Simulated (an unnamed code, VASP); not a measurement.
**Two plane-wave programs on FeSi**

```
Fe Si
1.0
     4.52975    0.00000    0.00000
     0.00000    4.52975    0.00000
     0.00000    0.00000    4.52975
Fe Si
4 4
Cartesian
  0.6025 0.6025 0.6025
  1.6624 3.9272 2.8674
  2.8674 1.6624 3.9272
  3.9272 2.8674 1.6624
  3.8023 3.8023 3.8023
  2.9923 0.7274 1.5374
  1.5374 2.9923 0.7274
  0.7274 1.5374 2.9923
```

Alike in both runs: functional PBE; dispersion D3(BJ); k mesh 8 × 8 × 8; occupations gaussian, width 0.01 eV; no spin polarisation.

The unnamed code relaxed the structure, and its values are those at the end. VASP's run is a single point on that final structure, the one shown.

|  | VASP | unnamed code |
| --- | --- | --- |
| version | VASP 6.6.1 | unnamed code |
| potentials or method | VASP PAW PBE potentials, release 64 (Fe, Si) | scalar-relativistic, plane waves, PAW |
| plane-wave cutoff (eV) | 600 | 420 |
| valence electrons in the cell | 48 | 80 |

VASP gave:

| Quantity | Value |
| --- | --- |
| gap on the k mesh at the Fermi level (eV) | 0.16 |
| least direct gap on the mesh (eV) | 0.18 |
| pressure (GPa) | -16.5 |
| rms of the force components (eV/Å) | 0.013 |

Q: What did the unnamed code give for the same quantities?

A: gap on the k mesh at the Fermi level (eV): 0.17; least direct gap on the mesh (eV): 0.18; pressure (GPa): -16.6; rms of the force components (eV/Å): 0.001.

VASP's potentials hold 48 valence electrons a cell and the unnamed code's 80, so a difference there can come from the potentials and not from the codes. The unnamed code's warnings: stress scf threshold loose.

Run times:

- unnamed code: 41 s of wall time on 2 threads of an Arm Neoverse V1, started by `dft run input.yaml --threads 2 --pin off --max-ram 5120MiB --backend cpu --events-out ev --progress --plain --runs-dir out`.

Each run was timed once on a host shared with other jobs, which can slow it. The unnamed code's time covers its whole relaxation, of 4 steps. The unnamed code was a development build.
